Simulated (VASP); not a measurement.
## BN: single point with PBE

Crystal: BN.

```
B N
1.0
     2.49134    0.00000    0.00000
    -1.24567    2.15756    0.00000
     0.00000    0.00000    4.00106
B N
2 2
Direct
  0.00000 0.00000 0.00000
  0.00000 0.00000 0.50000
  0.33333 0.66667 0.25000
  0.66667 0.33333 0.75000
```

- Program: VASP 6.6.1
- Task: single point
- Functional: PBE
- Potentials or basis: VASP PAW PBE potentials, release 64 (B, N)
- Cutoff: 600 eV
- k mesh: 12 × 12 × 8
- Occupations: gaussian, width 0.01 eV
- Spin: no spin polarisation
- Dipole correction: no
- Further INCAR settings: ALGO = Normal; EDIFF = 1e-06; NBANDS = 16

```json
{
 "Pressure": "4.3 GPa",
 "Band gap on the k mesh": "1.58 eV, indirect (least direct gap 5.19 eV)"
}
```

Stress tensor (GPa, compression positive):
```
3.60 0.00 0.00
0.00 3.60 0.00
0.00 0.00 5.73
```

Levels at points of the mesh, in eV from the valence-band top:
```
           k point  band 4  band 5  band 6  band 7  band 8  band 9  band 10  band 11  band 12  band 13
(0.00, 0.00, 0.00)   -1.46   -1.46   -0.68   -0.68   -0.18    5.81     8.16     8.35     8.35     8.67
(0.50, 0.00, 0.00)   -9.93   -8.29   -5.70   -4.34   -0.58    5.39     5.57     6.03     6.38    10.54
(0.00, 0.00, 0.50)   -6.03   -0.95   -0.95   -0.95   -0.95    7.08     7.08     7.79     7.79     7.79
(0.50, 0.00, 0.50)  -12.19   -3.90   -3.90   -3.27   -3.27    4.78     4.78     7.60     7.60    10.61
```

Wall time 15 s on 1 thread of Intel(R) Xeon(R) 6975P-C (Granite Rapids) (shared host), peak memory 0.15 GiB.

A k mesh can miss the band edges. PBE gaps usually lie below the measured ones, often by a third to a half.
